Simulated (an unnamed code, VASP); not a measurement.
**NaTiPO5: VASP beside the unnamed code**

```
Na Ti P O
1.0
     7.49628    0.00000    0.00000
     0.00000    6.54778    0.00000
     0.00000    0.00000    7.81701
Na Ti P O
4 4 4 20
Direct
  0.00000 0.00000 0.00000
  0.00000 0.50000 0.00000
  0.50000 0.00000 0.50000
  0.50000 0.50000 0.50000
  0.16491 0.25000 0.28504
  0.33509 0.75000 0.78504
  0.66491 0.25000 0.21496
  0.83509 0.75000 0.71496
  0.12527 0.75000 0.39226
  0.37473 0.25000 0.89226
  0.62527 0.75000 0.10774
  0.87473 0.25000 0.60774
  0.05357 0.25000 0.50736
  0.10767 0.75000 0.82860
  0.13532 0.55893 0.27593
  0.13532 0.94107 0.27593
  0.21434 0.25000 0.02074
  0.28566 0.75000 0.52074
  0.36468 0.05893 0.77593
  0.36468 0.44107 0.77593
  0.39233 0.25000 0.32860
  0.44643 0.75000 0.00736
  0.55357 0.25000 0.99264
  0.60767 0.75000 0.67140
  0.63532 0.55893 0.22407
  0.63532 0.94107 0.22407
  0.71434 0.25000 0.47926
  0.78566 0.75000 0.97926
  0.86468 0.05893 0.72407
  0.86468 0.44107 0.72407
  0.89233 0.25000 0.17140
  0.94643 0.75000 0.49264
```

Alike in both runs: task electric field gradients; functional r2SCAN; k mesh 3 × 3 × 3; occupations fermi-dirac, width 0.02 eV; no spin polarisation.

```csv
,VASP,unnamed code
version,VASP 6.6.1,unnamed code
potentials or method,"VASP PAW PBE potentials, release 64 (Na_pv, Ti_sv, P, O)","plane-wave PAW, scalar-relativistic"
plane-wave cutoff (eV),520,500
valence electrons in the cell,216,224
```

The unnamed code gave:

| Item | Value |
| --- | --- |
| gap on the k mesh at the Fermi level (eV) | 3.23 |
| pressure (GPa) | -5.3 |
| traceless stress, the component that is largest in VASP (GPa) | -0.65 |
| rms of the force components (eV/Å) | 0.215 |
| size of Vzz on the site where it differs most (V/Å²) | 63.6 |

Q: What did VASP give for the same quantities?

A: gap on the k mesh at the Fermi level (eV): 3.25; pressure (GPa): -5.6; traceless stress, the component that is largest in VASP (GPa): -0.28; rms of the force components (eV/Å): 0.231; size of Vzz on the site where it differs most (V/Å²): 60.5.

VASP's potentials were made for PBE, not for r2SCAN. Atom by atom the forces differ by 0.100 eV/Å (rms over components). With one functional, cell and mesh, what is left measures potentials, basis and numerics. VASP's potentials hold 216 valence electrons a cell and the unnamed code's 224, so a difference there can come from the potentials and not from the codes.

Cost of the runs:

|  | VASP | unnamed code |
| --- | --- | --- |
| wall time | not given | 44 s |
| run on | 1 MPI rank | 1 thread |
| processor | AMD EPYC 7R13 (Zen 3) | AMD EPYC 9R45 (Zen 5) |
| GPUs | 1 NVIDIA H100 GPU | none |
| launch command | `mpirun -np 1 vasp_std > vasp.out` | `dft run input.yaml --threads 1 --pin off --max-ram 2560MiB --backend cpu --events-out ev --progress --plain --runs-dir out` |

Each run was timed once on a shared host, so it is rough. A time includes anything else that the run computed. The unnamed code was a development build.
